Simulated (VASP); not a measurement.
# BiSe4 (P4/mcc) in VASP: a series of runs

BiSe4 is run at these levels: PBE; tasks: single point.

Program: VASP 6.6.1. These are calculated values, not measurements. Logs are shortened: lines on timing, memory, paths and dates and some standing lists are left out, and cuts for length are marked.

### 1 The cell of the first run

It takes space group P4/mcc (No. 124, tetragonal). Conventional cell: a = 5.929 Å, b = 5.929 Å, c = 7.602 Å, α = 90.00°, β = 90.00°, γ = 90.00°. Within 4.0 Å of Bi (site symmetry 422) lie 8 Se at 3.08 Å and 2 Bi at 3.80 Å. Within 3.2 Å of Se (site symmetry m) lie 3 Se at 2.39 to 3.05 Å and 2 Bi at 3.08 Å.

### 2 Single point, PBE (26.73 Å³/atom)

INCAR

```
PREC = Accurate
ENCUT = 520
EDIFF = 1E-7
ISMEAR = 0
SIGMA = 0.1
LREAL = F
LASPH = T
NELM = 60
ALGO = Normal
ISIF = 2
LWAVE = F
LCHARG = T
GGA = PE
LELF = T
LVHAR = T
NBANDS = 50
```

KPOINTS

```
Automatic mesh
0
Gamma
  6 6 4
```

POSCAR

```
BiSe4
1.0
    5.9293803957      0.0000000000      0.0000000000
    0.0000000000      5.9293803957      0.0000000000
    0.0000000000      0.0000000000      7.6019344145
Bi Se
2 8
Direct
    0.0000000000      0.0000000000      0.7500000000
    0.0000000000      0.0000000000      0.2500000000
    0.1584439344      0.6240750334      0.5000000000
    0.6240750334      0.8415560656      0.5000000000
    0.1584439344      0.3759249666      0.0000000000
    0.6240750334      0.1584439344      0.0000000000
    0.8415560656      0.3759249666      0.5000000000
    0.3759249666      0.8415560656      0.0000000000
    0.8415560656      0.6240750334      0.0000000000
    0.3759249666      0.1584439344      0.5000000000
```

Potentials or basis: VASP PAW PBE potentials, release 64 (Bi_d, Se).

Launch:

```sh
$ cat potpaw_PBE.64/Bi_d/POTCAR potpaw_PBE.64/Se/POTCAR > POTCAR
$ mpirun -np 1 vasp_std > vasp.out
```

OUTCAR:

```text
PREC = Accurate
   ENCUT = 520
   EDIFF = 1E-7
   ISMEAR = 0
   LREAL = F
   LASPH = T
   NELM = 60
   ISIF = 2
   GGA = PE

 ion  position               nearest neighbor table
   1  0.000  0.000  0.750-   3 3.08   4 3.08   5 3.08   6 3.08   7 3.08   8 3.08   9 3.08  10 3.08
                             2 3.80   2 3.80
   2  0.000  0.000  0.250-   3 3.08   4 3.08   5 3.08   6 3.08   7 3.08   8 3.08   9 3.08  10 3.08
                             1 3.80   1 3.80
   3  0.158  0.624  0.500-   7 2.39   2 3.08   1 3.08
   4  0.624  0.842  0.500-  10 2.39   2 3.08   1 3.08
   5  0.158  0.376  0.000-   9 2.39   2 3.08   1 3.08
   6  0.624  0.158  0.000-   8 2.39   2 3.08   1 3.08
   7  0.842  0.376  0.500-   3 2.39   2 3.08   1 3.08
   8  0.376  0.842  0.000-   6 2.39   2 3.08   1 3.08
   9  0.842  0.624  0.000-   5 2.39   2 3.08   1 3.08
  10  0.376  0.158  0.500-   4 2.39   2 3.08   1 3.08

  LATTYP: Found a simple tetragonal cell.
 ALAT       =     5.9293803957
 C/A-ratio  =     1.2820790550

  Lattice vectors:

 A1 = (   5.9293803957,   0.0000000000,   0.0000000000)
 A2 = (   0.0000000000,   5.9293803957,   0.0000000000)
 A3 = (   0.0000000000,   0.0000000000,   7.6019344145)

Analysis of symmetry for initial positions (statically):
=====================================================================
 Subroutine PRICEL returns:
 Original cell was already a primitive cell.

 Routine SETGRP: Setting up the symmetry group for a
 simple tetragonal supercell.

 Subroutine GETGRP returns: Found 16 space group operations
 (whereof  8 operations were pure point group operations)
 out of a pool of 16 trial point group operations.

The static configuration has the point symmetry C_4h.
 The point group associated with its full space group is D_4h.

Analysis of symmetry for dynamics (positions and initial velocities):
=====================================================================
 Subroutine PRICEL returns:
 Original cell was already a primitive cell.

 Routine SETGRP: Setting up the symmetry group for a
 simple tetragonal supercell.

 Subroutine GETGRP returns: Found 16 space group operations
 (whereof  8 operations were pure point group operations)
 out of a pool of 16 trial point group operations.

The dynamic configuration has the point symmetry C_4h.
 The point group associated with its full space group is D_4h.

 Subroutine INISYM returns: Found 16 space group operations
 (whereof  8 operations are pure point group operations),
 and found     1 'primitive' translations

----------------------------------------------------------------------------------------

                                     Primitive cell

  volume of cell :     267.2654

  direct lattice vectors                    reciprocal lattice vectors
     5.929380396  0.000000000  0.000000000     0.168651686  0.000000000  0.000000000
     0.000000000  5.929380396  0.000000000     0.000000000  0.168651686  0.000000000
     0.000000000  0.000000000  7.601934414     0.000000000  0.000000000  0.131545465

  length of vectors
     5.929380396  5.929380396  7.601934414     0.168651686  0.168651686  0.131545465

  position of ions in fractional coordinates (direct lattice)
     0.000000000  0.000000000  0.750000000
     0.000000000  0.000000000  0.250000000
     0.158443934  0.624075033  0.500000000
     0.624075033  0.841556066  0.500000000
     0.158443934  0.375924967  0.000000000
     0.624075033  0.158443934  0.000000000
     0.841556066  0.375924967  0.500000000
     0.375924967  0.841556066  0.000000000
     0.841556066  0.624075033  0.000000000
     0.375924967  0.158443934  0.500000000

  ion indices of the primitive-cell ions
   primitive index   ion index
                 1           1
                 2           2
                 3           3
                 4           4
                 5           5
                 6           6
                 7           7
                 8           8
                 9           9
                10          10

----------------------------------------------------------------------------------------

 KPOINTS: Automatic mesh

Automatic generation of k-mesh.
 Grid dimensions read from file:
 generate k-points for:    6    6    4

 Generating k-lattice:

  Cartesian coordinates                     Fractional coordinates (reciprocal lattice)
     0.028108614  0.000000000  0.000000000     0.166666667  0.000000000  0.000000000
     0.000000000  0.028108614  0.000000000     0.000000000  0.166666667  0.000000000
     0.000000000  0.000000000  0.032886366     0.000000000  0.000000000  0.250000000

  Length of vectors
     0.028108614  0.028108614  0.032886366

  Shift w.r.t. Gamma in fractional coordinates (k-lattice)
     0.000000000  0.000000000  0.000000000

 Subroutine IBZKPT returns following result:
 ===========================================

 Found     30 irreducible k-points:

 Following reciprocal coordinates:
            Coordinates               Weight
  0.000000  0.000000  0.000000      1.000000
  0.166667  0.000000  0.000000      4.000000
  0.333333  0.000000  0.000000      4.000000
  0.500000  0.000000  0.000000      2.000000
  0.166667  0.166667  0.000000      4.000000
  0.333333  0.166667  0.000000      8.000000
[... 16 lines left out ...]
  0.333333  0.000000  0.500000      4.000000
  0.500000  0.000000  0.500000      2.000000
 [... further k-points ...]
   k-points           NKPTS =     30   k-points in BZ     NKDIM =     30   number of bands    NBANDS=     50
   number of dos      NEDOS =    301   number of ions     NIONS =     10
   total plane-waves  NPLWV = 138240
   dimension x,y,z NGX =    48 NGY =   48 NGZ =   60
   dimension x,y,z NGXF=    96 NGYF=   96 NGZF=  120
   ions per type =               2   8
   NGX,Y,Z   is equivalent  to a cutoff of  13.46, 13.46, 13.12 a.u.
   NGXF,Y,Z  is equivalent  to a cutoff of  26.92, 26.92, 26.24 a.u.
 SYSTEM =  unknown system
   PREC   = accura    normal or accurate (medium, high low for compatibility)
   ISTART =      0    job   : 0-new  1-cont  2-samecut
   ICHARG =      2    charge: 1-file 2-atom 10-const
   ISPIN  =      1    spin polarized calculation?
   LNONCOLLINEAR =      F non collinear calculations
   LSORBIT =      F    spin-orbit coupling
   LASPH  =      T    aspherical Exc in radial PAW
   ENCUT  =  520.0 eV  38.22 Ry    6.18 a.u.  11.02 11.02 14.13*2*pi/ulx,y,z
   NELM   =     60;   NELMIN=  2; NELMDL= -5     # of ELM steps
   EDIFF  = 0.1E-06   stopping-criterion for ELM
   LREAL  =      F    real-space projection
   EDIFFG = 0.1E-05   stopping-criterion for IOM
   NSW    =      0    number of steps for IOM
   IBRION =     -1    ionic relax: 0-MD 1-quasi-New 2-CG
   NFREE  =      0    steps in history (QN), initial steepest desc. (CG)
   ISIF   =      2    stress and relaxation
   ISYM   =      2    0-nonsym 1-usesym 2-fastsym
   POTIM  = 0.5000    time-step for ionic-motion
   TEBEG  =    0.0;   TEEND  =   0.0 temperature during run
   PSTRESS=    0.0 pullay stress
   NELECT =      78.0000    total number of electrons
   NUPDOWN=      -1.0000    fix difference up-down
   EMIN   =  10.00;   EMAX   =-10.00  energy-range for DOS
   EFERMI =   0.00;   METHOD = LEGACY
   ISMEAR =     0;   SIGMA  =   0.10  broadening in eV -4-tet -1-fermi 0-gaus
   EFERMI_NEDOS =   21; number of points for ismear=-14 and -15
   IALGO  =     38    algorithm
   IMIX   =      4    mixing-type and parameters
     AMIX     =   0.40;   BMIX     =  1.00
     AMIX_MAG =   1.60;   BMIX_MAG =  1.00
  volume/ion in A,a.u.               =      26.73       180.36
  Fermi-wavevector in a.u.,A,eV,Ry     =   1.085906  2.052064 16.043870  1.179191
  Thomas-Fermi vector in A             =   2.222030
   LORBIT       =      0    0 simple, 1 ext, 2 COOP (PROOUT), +10 PAW based schemes
   GGA     = PE    functional components
   LHFCALC =     F    Hartree Fock is set to
   AEXX    =    0.0000 exact exchange contribution
   IVDW    =     0    specifies the selected vdW correction
   LEPSILON=     F    determine dielectric tensor
   LRPA    =     F    only Hartree local field effects (RPA)
 non-spin polarized calculation
 Gauss-broadening in eV      SIGMA  =   0.10
  energy-cutoff  :      520.00
  volume of cell :      267.27
 maximum number of plane-waves:      7260
 NGX is ok and might be reduce to    48

 number of electron      77.9999997 magnetization

 Free energy of the ion-electron system (eV)
  ---------------------------------------------------
  ext. energy  EPLUGINS =         0.00000000
  ---------------------------------------------------
  free energy    TOTEN  =       -36.54709381 eV

  energy without entropy =      -36.51160457  energy(sigma->0) =      -36.52934919

 E-fermi :   4.0120     XC(G=0):  -9.3856

 val. band max:        4.0068386012   @ k =   0.5000   0.0000   0.2500
 cond. band min:       4.0150887477   @ k =   0.5000   0.1667   0.2500
 fundamental gap:      0.0082501465
 Fermi energy:         4.0120133882

 k-point     1 :       0.0000    0.0000    0.0000
  band No.  band energies     occupation
      1     -19.0981      2.00000
      2     -19.0726      2.00000
      3     -19.0726      2.00000
      4     -19.0458      2.00000
      5     -19.0458      2.00000
      6     -19.0418      2.00000
[... 42 lines left out ...]
     49       7.8231      0.00000
     50       7.8231      0.00000

 k-point     2 :       0.1667    0.0000    0.0000
  band No.  band energies     occupation
      1     -19.0981      2.00000
      2     -19.0728      2.00000
      3     -19.0725      2.00000
      4     -19.0459      2.00000
      5     -19.0458      2.00000
      6     -19.0417      2.00000
[... 1158 lines left out ...]
 k-point    24 :       0.5000    0.0000    0.5000
  band No.  band energies     occupation
      1     -19.0655      2.00000
      2     -19.0655      2.00000
      3     -19.0598      2.00000
      4     -19.0598      2.00000
      5     -19.0592      2.00000
      6     -19.0592      2.00000
[... 42 lines left out ...]
     49       7.6691      0.00000
     50       7.6691      0.00000

 [... further k-points ...]

------------------------ aborting loop because EDIFF is reached ----------------------------------------

  FORCE on cell =-STRESS in cart. coord.  units (eV):
  Direction    XX          YY          ZZ          XY          YZ          ZX
  --------------------------------------------------------------------------------------
  -------------------------------------------------------------------------------------
  Total        2.2970519      2.2970519      2.1579577      0.0000000      0.0000000      0.0000000
  in kB       13.7701492     13.7701492     12.9363202      0.0000000      0.0000000      0.0000000
  external PRESSURE =      13.4922062 kB  Pullay stress =       0.0000000 kB

 VOLUME and BASIS-vectors are now :
 -----------------------------------------------------------------------------
  energy-cutoff  :      520.00
  volume of cell :      267.27
      direct lattice vectors                 reciprocal lattice vectors
     5.929380396  0.000000000  0.000000000     0.168651686  0.000000000  0.000000000
     0.000000000  5.929380396  0.000000000     0.000000000  0.168651686  0.000000000
     0.000000000  0.000000000  7.601934414     0.000000000  0.000000000  0.131545465

 POSITION                                       TOTAL-FORCE (eV/Angst)
 -----------------------------------------------------------------------------------
      0.00000      0.00000      5.70145        -0.000000     -0.000000      0.000000
      0.00000      0.00000      1.90048        -0.000000     -0.000000      0.000000
      0.93947      3.70038      3.80097         0.021579      0.014182      0.000000
      3.70038      4.98991      3.80097         0.014182     -0.021579     -0.000000
      0.93947      2.22900      0.00000         0.021579     -0.014182      0.000000
      3.70038      0.93947      0.00000         0.014182      0.021579      0.000000
      4.98991      2.22900      3.80097        -0.021579     -0.014182     -0.000000
      2.22900      4.98991      0.00000        -0.014182     -0.021579     -0.000000
      4.98991      3.70038      0.00000        -0.021579      0.014182      0.000000
      2.22900      0.93947      3.80097        -0.014182      0.021579     -0.000000
 -----------------------------------------------------------------------------------
    total drift:                               -0.000000      0.000000      0.000000

  FREE ENERGIE OF THE ION-ELECTRON SYSTEM (eV)
  ---------------------------------------------------
  free  energy   TOTEN  =       -36.5470938123 eV

  energy  without entropy=      -36.5116045657  energy(sigma->0) =      -36.52934919
```

Wall time 15 min (1 thread of Intel Xeon 8259CL, shared host); peak memory 0.56 GiB.

What came out:

| Quantity | Value |
| --- | --- |
| Free energy | -36.5471 eV |
| Pressure | 1.3 GPa |
| Largest force | 0.026 eV/Å |
| Band gap on the k mesh | zero (bands 39 and 40 overlap by 1.90 eV) |

Forces on the atoms (eV/Å):
```
Bi   0.000  0.000  0.000
Bi   0.000  0.000  0.000
Se   0.022  0.014  0.000
Se   0.014 -0.022  0.000
Se   0.022 -0.014  0.000
Se   0.014  0.022  0.000
Se  -0.022 -0.014  0.000
Se  -0.014 -0.022  0.000
Se  -0.022  0.014  0.000
Se  -0.014  0.022  0.000
```

Stress tensor (GPa, compression positive):
```
1.38 0.00 0.00
0.00 1.38 0.00
0.00 0.00 1.29
```

Caveat: spin-orbit coupling is left out, which moves the levels of the heavy elements.

### 3 Single point, PBE

This run uses another cell than the first one, of 28.43 Å³/atom.

INCAR

```
ALGO = Normal
EDIFF = 1E-6
ENCUT = 520
GGA = PE
ISIF = 2
ISMEAR = 0
LASPH = True
LCHARG = True
LELF = True
LREAL = False
LVHAR = True
LWAVE = False
NBANDS = 50
NELM = 80
PREC = Accurate
SIGMA = 0.1
```

KPOINTS

```
k-points
0
Gamma
  6 6 4
```

POSCAR

```
BiSe4
1.0
    6.0296850468      0.0000000000      0.0000000000
    0.0000000000      6.0296850468      0.0000000000
    0.0000000000      0.0000000000      7.8203400050
Bi Se
2 8
Direct
    0.0000000000      0.0000000000      0.7500000000
    0.0000000000      0.0000000000      0.2500000000
    0.1471717168      0.6302595352      0.5000000000
    0.6302595352      0.8528282832      0.5000000000
    0.1471717168      0.3697404648      0.0000000000
    0.6302595352      0.1471717168      0.0000000000
    0.8528282832      0.3697404648      0.5000000000
    0.3697404648      0.8528282832      0.0000000000
    0.8528282832      0.6302595352      0.0000000000
    0.3697404648      0.1471717168      0.5000000000
```

Potentials or basis: VASP PAW PBE potentials, release 64 (Bi_d, Se).

Launch:

```sh
$ cat potpaw_PBE.64/Bi_d/POTCAR potpaw_PBE.64/Se/POTCAR > POTCAR
$ mpirun -np 1 vasp_std > vasp.out
```

Run time: 15 min. Hardware: 1 thread of Intel Xeon 8259CL, shared host; peak memory 0.56 GiB.

The run converged. Its results:

```
Free energy            : -36.6112 eV
Pressure               : 0.0 GPa
Largest force          : 0.021 eV/Å
Band gap on the k mesh : zero (bands 39 and 40 overlap by 1.72 eV)
```

Forces on the atoms (eV/Å):
```
Bi   0.000  0.000  0.000
Bi   0.000  0.000  0.000
Se   0.018  0.011  0.000
Se   0.011 -0.018  0.000
Se   0.018 -0.011  0.000
Se   0.011  0.018  0.000
Se  -0.018 -0.011  0.000
Se  -0.011 -0.018  0.000
Se  -0.018  0.011  0.000
Se  -0.011  0.018  0.000
```

Levels at points of the mesh, in eV from the Fermi level:
```tsv
k point	band 35	band 36	band 37	band 38	band 39	band 40	band 41	band 42	band 43	band 44
(0.00, 0.00, 0.00)	-1.41	-1.25	-0.31	-0.31	1.19	1.31	2.00	2.00	2.50	3.15
(0.50, 0.00, 0.00)	-0.87	-0.84	-0.70	-0.55	-0.32	0.06	0.98	1.45	1.89	2.18
(0.50, 0.50, 0.00)	-1.57	-1.38	-0.66	-0.66	-0.27	0.35	1.27	2.22	2.22	2.35
(0.00, 0.00, 0.50)	-1.45	-1.45	-1.45	-1.45	1.25	1.25	2.57	2.57	2.57	2.57
(0.50, 0.00, 0.50)	-0.96	-0.96	-0.49	-0.49	-0.10	-0.10	1.52	1.52	1.58	1.58
(0.50, 0.50, 0.50)	-1.19	-1.19	-0.91	-0.91	-0.47	-0.47	2.32	2.32	2.78	2.78
```

Caveat: spin-orbit coupling is left out, which moves the levels of the heavy elements.

The gap in the log of VASP goes by the Fermi energy; the results here count the filled bands.